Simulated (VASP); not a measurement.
# MgSc (R3m) in VASP: further runs, part 2 of 2

VASP 6.6.1.

### Step 4. Single point, LDA (all Sc atoms moved +0.125 Å, as atom 2 along Cartesian [1 1 1])

Input file INCAR:

```
SYSTEM = MgSc
PREC = Accurate
ENCUT = 520
EDIFF = 1E-6
ISMEAR = 0
SIGMA = 0.15
LREAL = .FALSE.
LASPH = .TRUE.
NELM = 100
ALGO = Normal
ISIF = 2
LWAVE = .FALSE.
LCHARG = .FALSE.
NBANDS = 14
```

Input file KPOINTS:

```
Automatic mesh
0
G
  14 14 14
  0 0 0
```

Input file POSCAR:

```
MgSc
1.0
    3.5964512400      0.0000000000      0.0000000000
    0.0000000000      3.5964512400      0.0000000000
    0.0000000000      0.0000000000      3.5964512400
Mg Sc
1 1
Direct
    0.0000000000      0.0000000000      0.0000000000
    0.5200666654      0.5200666654      0.5200666654
```

Potentials or basis: VASP PAW LDA potentials, release 64 (Mg, Sc_sv).

Run with:

```sh
$ cat potpaw_LDA.64/Mg/POTCAR potpaw_LDA.64/Sc_sv/POTCAR > POTCAR
$ mpirun -np 1 vasp_std > vasp.out
```

OUTCAR:

```text
SYSTEM = MgSc
   PREC = Accurate
   ENCUT = 520
   EDIFF = 1E-6
   ISMEAR = 0
   LREAL = .FALSE.
   LASPH = .TRUE.
   NELM = 100
   ISIF = 2

 ion  position               nearest neighbor table
   1  0.000  0.000  0.000-   2 2.99   2 3.08   2 3.08   2 3.08   2 3.16   2 3.16   2 3.16   2 3.24

   2  0.520  0.520  0.520-   1 2.99   1 3.08   1 3.08   1 3.08   1 3.16   1 3.16   1 3.16   1 3.24

  LATTYP: Found a simple cubic cell.
 ALAT       =     3.5964512400

  Lattice vectors:

 A1 = (   3.5964512400,   0.0000000000,   0.0000000000)
 A2 = (   0.0000000000,   3.5964512400,   0.0000000000)
 A3 = (   0.0000000000,   0.0000000000,   3.5964512400)

Analysis of symmetry for initial positions (statically):
=====================================================================
 Subroutine PRICEL returns:
 Original cell was already a primitive cell.

 Routine SETGRP: Setting up the symmetry group for a
 simple cubic supercell.

 Subroutine GETGRP returns: Found  6 space group operations
 (whereof  6 operations were pure point group operations)
 out of a pool of 48 trial point group operations.

The static configuration has the point symmetry C_3v.

Analysis of symmetry for dynamics (positions and initial velocities):
=====================================================================
 Subroutine PRICEL returns:
 Original cell was already a primitive cell.

 Routine SETGRP: Setting up the symmetry group for a
 simple cubic supercell.

 Subroutine GETGRP returns: Found  6 space group operations
 (whereof  6 operations were pure point group operations)
 out of a pool of 48 trial point group operations.

The dynamic configuration has the point symmetry C_3v.

 Subroutine INISYM returns: Found  6 space group operations
 (whereof  6 operations are pure point group operations),
 and found     1 'primitive' translations

----------------------------------------------------------------------------------------

                                     Primitive cell

  volume of cell :      46.5182

  direct lattice vectors                    reciprocal lattice vectors
     3.596451240  0.000000000  0.000000000     0.278051872  0.000000000  0.000000000
     0.000000000  3.596451240  0.000000000     0.000000000  0.278051872  0.000000000
     0.000000000  0.000000000  3.596451240     0.000000000  0.000000000  0.278051872

  length of vectors
     3.596451240  3.596451240  3.596451240     0.278051872  0.278051872  0.278051872

  position of ions in fractional coordinates (direct lattice)
     0.000000000  0.000000000  0.000000000
     0.520066665  0.520066665  0.520066665

  ion indices of the primitive-cell ions
   primitive index   ion index
                 1           1
                 2           2

----------------------------------------------------------------------------------------

 KPOINTS: Automatic mesh

Automatic generation of k-mesh.
 Grid dimensions read from file:
 generate k-points for:   14   14   14

 Generating k-lattice:

  Cartesian coordinates                     Fractional coordinates (reciprocal lattice)
     0.019860848  0.000000000  0.000000000     0.071428571  0.000000000  0.000000000
     0.000000000  0.019860848  0.000000000     0.000000000  0.071428571  0.000000000
     0.000000000  0.000000000  0.019860848     0.000000000  0.000000000  0.071428571

[... 39 lines left out ...]
   number of dos      NEDOS =    301   number of ions     NIONS =      2
   total plane-waves  NPLWV =  21952
   dimension x,y,z NGX =    28 NGY =   28 NGZ =   28
   dimension x,y,z NGXF=    56 NGYF=   56 NGZF=   56
   ions per type =               1   1
   NGX,Y,Z   is equivalent  to a cutoff of  12.94, 12.94, 12.94 a.u.
   NGXF,Y,Z  is equivalent  to a cutoff of  25.89, 25.89, 25.89 a.u.
 SYSTEM =  MgSc
   PREC   = accura    normal or accurate (medium, high low for compatibility)
   ISTART =      0    job   : 0-new  1-cont  2-samecut
   ICHARG =      2    charge: 1-file 2-atom 10-const
   ISPIN  =      1    spin polarized calculation?
   LNONCOLLINEAR =      F non collinear calculations
   LSORBIT =      F    spin-orbit coupling
   LASPH  =      T    aspherical Exc in radial PAW
   ENCUT  =  520.0 eV  38.22 Ry    6.18 a.u.   6.69  6.69  6.69*2*pi/ulx,y,z
   NELM   =    100;   NELMIN=  2; NELMDL= -5     # of ELM steps
   EDIFF  = 0.1E-05   stopping-criterion for ELM
   LREAL  =      F    real-space projection
   EDIFFG = 0.1E-04   stopping-criterion for IOM
   NSW    =      0    number of steps for IOM
   IBRION =     -1    ionic relax: 0-MD 1-quasi-New 2-CG
   NFREE  =      0    steps in history (QN), initial steepest desc. (CG)
   ISIF   =      2    stress and relaxation
   ISYM   =      2    0-nonsym 1-usesym 2-fastsym
   POTIM  = 0.5000    time-step for ionic-motion
   TEBEG  =    0.0;   TEEND  =   0.0 temperature during run
   PSTRESS=    0.0 pullay stress
   NELECT =      13.0000    total number of electrons
   NUPDOWN=      -1.0000    fix difference up-down
   EMIN   =  10.00;   EMAX   =-10.00  energy-range for DOS
   EFERMI =   0.00;   METHOD = LEGACY
   ISMEAR =     0;   SIGMA  =   0.15  broadening in eV -4-tet -1-fermi 0-gaus
   EFERMI_NEDOS =   21; number of points for ismear=-14 and -15
   IALGO  =     38    algorithm
   IMIX   =      4    mixing-type and parameters
     AMIX     =   0.40;   BMIX     =  1.00
     AMIX_MAG =   1.60;   BMIX_MAG =  1.00
  volume/ion in A,a.u.               =      23.26       156.96
  Fermi-wavevector in a.u.,A,eV,Ry     =   1.070324  2.022618 15.586734  1.145593
  Thomas-Fermi vector in A             =   2.206030
   LORBIT       =      0    0 simple, 1 ext, 2 COOP (PROOUT), +10 PAW based schemes
   GGA     = CA    functional components
   LHFCALC =     F    Hartree Fock is set to
   AEXX    =    0.0000 exact exchange contribution
   IVDW    =     0    specifies the selected vdW correction
   LEPSILON=     F    determine dielectric tensor
   LRPA    =     F    only Hartree local field effects (RPA)
 non-spin polarized calculation
 Gauss-broadening in eV      SIGMA  =   0.15
  energy-cutoff  :      520.00
  volume of cell :       46.52
 maximum number of plane-waves:      1273
   NGX = 13   NGY = 13   NGZ = 13

 number of electron      12.9999997 magnetization

 Free energy of the ion-electron system (eV)
  ---------------------------------------------------
  ext. energy  EPLUGINS =         0.00000000
  ---------------------------------------------------
  free energy    TOTEN  =        -8.62867774 eV

  energy without entropy =       -8.59913090  energy(sigma->0) =       -8.61390432

 E-fermi :   2.9270     XC(G=0):  -9.5379

 val. band max:        2.8945305901   @ k =   0.1429   0.0000   0.0000
 cond. band min:       2.9297634203   @ k =   0.2857   0.2143   0.0000
 fundamental gap:      0.0352328302
 Fermi energy:         2.9269680772

 k-point     1 :       0.0000    0.0000    0.0000
  band No.  band energies     occupation
      1     -46.2489      2.00000
      2     -25.1763      2.00000
      3     -25.1747      2.00000
      4     -25.1747      2.00000
      5      -2.9931      2.00000
      6       2.7977      1.77723
      7       2.7977      1.77723
      8       5.2487      0.00000
      9       5.2626      0.00000
     10       5.2626      0.00000
     11       8.1084      0.00000
     12       8.1084      0.00000
     13       8.1247      0.00000
     14      11.4350      0.00000
[... 377 lines left out ...]
      1     -46.2453      2.00000
      2     -25.2075      2.00000
      3     -25.1885      2.00000
      4     -25.1710      2.00000
      5      -2.1687      2.00000
      6       2.5951      1.99824
      7       2.9465      0.85368
      8       4.3779      0.00000
      9       4.7497      0.00000
     10       5.0901      0.00000
     11       6.7883      0.00000
     12       7.9078      0.00000
     13       9.5259      0.00000
     14      11.1723      0.00000

 [... further k-points ...]

------------------------ aborting loop because EDIFF is reached ----------------------------------------

  FORCE on cell =-STRESS in cart. coord.  units (eV):
  Direction    XX          YY          ZZ          XY          YZ          ZX
  --------------------------------------------------------------------------------------
  -------------------------------------------------------------------------------------
  Total       -0.9892510     -0.9892510     -0.9892510      0.0429206      0.0429206      0.0429206
  in kB      -34.0717591    -34.0717591    -34.0717591      1.4782715      1.4782715      1.4782715
  external PRESSURE =     -34.0717591 kB  Pullay stress =       0.0000000 kB

 VOLUME and BASIS-vectors are now :
 -----------------------------------------------------------------------------
  energy-cutoff  :      520.00
  volume of cell :       46.52
      direct lattice vectors                 reciprocal lattice vectors
     3.596451240  0.000000000  0.000000000     0.278051872  0.000000000  0.000000000
     0.000000000  3.596451240  0.000000000     0.000000000  0.278051872  0.000000000
     0.000000000  0.000000000  3.596451240     0.000000000  0.000000000  0.278051872

 POSITION                                       TOTAL-FORCE (eV/Angst)
 -----------------------------------------------------------------------------------
      0.00000      0.00000      0.00000         0.258132      0.258132      0.258132
      1.87039      1.87039      1.87039        -0.258132     -0.258132     -0.258132
 -----------------------------------------------------------------------------------
    total drift:                                0.000232      0.000232      0.000232

  FREE ENERGIE OF THE ION-ELECTRON SYSTEM (eV)
  ---------------------------------------------------
  free  energy   TOTEN  =        -8.6286777422 eV

  energy  without entropy=       -8.5991308984  energy(sigma->0) =       -8.61390432
```

Run time: 2 min. Hardware: 1 thread of Intel Xeon Platinum 8488C (Sapphire Rapids), shared host; peak memory 0.31 GiB.

Results:

```
Free energy            : -8.6287 eV
Pressure               : -3.4 GPa
Largest force          : 0.447 eV/Å
Band gap on the k mesh : zero (an odd number of electrons rules out a gap without spin polarisation)
```

Forces in eV/Å, atoms in the order of the input:
```
Mg   0.258  0.258  0.258
Sc  -0.258 -0.258 -0.258
```

Caveat: the cell differs from its parent crystal (all Sc atoms moved +0.125 Å, as atom 2 along Cartesian [1 1 1]); the cell stands under tension.

### Step 5. Overview

| cell | gap on the mesh (eV) | pressure (GPa) | largest force (eV/Å) |
| --- | --- | --- | --- |
| as given, atomic positions A | none | -3.1 | 0.73 |
| as given, atomic positions B | none | -3.3 | 0.54 |
| as given, atomic positions C | none | -3.4 | 0.45 |

Alike in all rows: task single point; level LDA; potentials or basis VASP PAW LDA potentials, release 64 (Mg, Sc_sv); no spin polarisation; k mesh 14 × 14 × 14; cutoff (eV) 520; smearing gaussian 0.15 eV.

Caveats: the cell stands under tension.

Total energies depend on the potentials used, so only differences within one code and one set of settings carry meaning.

The gap in the log of VASP goes by the Fermi energy; the results here count the filled bands.